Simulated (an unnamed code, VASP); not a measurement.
Cu in VASP and in the unnamed code

```xyz
1
Lattice="0.0000 1.8075 1.8075 1.8075 0.0000 1.8075 1.8075 1.8075 0.0000" Properties=species:S:1:pos:R:3 pbc="T T T"
Cu    0.0000    0.0000    0.0000
```

Alike in both runs: functional LDA; k mesh 7 × 7 × 7; occupations fermi-dirac, width 0.05 eV; no spin polarisation.

|  | VASP | unnamed code |
| --- | --- | --- |
| version | VASP 6.6.1 | unnamed code |
| potentials or method | VASP PAW LDA potentials, release 64 (Cu_sv_GW) | unnamed-code PAW |
| plane-wave cutoff (eV) | 820 | 420 |
| valence electrons in the cell | 19 | 19 |
| task | single point | projected density of states |

```tsv
	VASP	unnamed code	unnamed code less VASP
gap on the k mesh at the Fermi level (eV)	none	none	-
pressure (GPa)	-13.5	-12.7	+0.77
```

LDA's correlation is that of Perdew and Zunger in VASP and of Perdew and Wang (1992) in the unnamed code. A gap of «none» marks a metal or a gap that the smearing closes.

The k mesh is coarse, so the values compare programs but aren't converged.

Time and hardware:

- unnamed code: 0.63 s of wall time on 2 threads of an Arm Neoverse V2, started by `dft run input.yaml --threads 2 --pin off --max-ram 5632MiB --backend cpu --events-out ev --progress --plain --runs-dir out`.

Each run was timed once on a host shared with other jobs, which can slow it. A run may also have computed things that aren't shown. The unnamed code was a development build. These times show the scale of the cost.
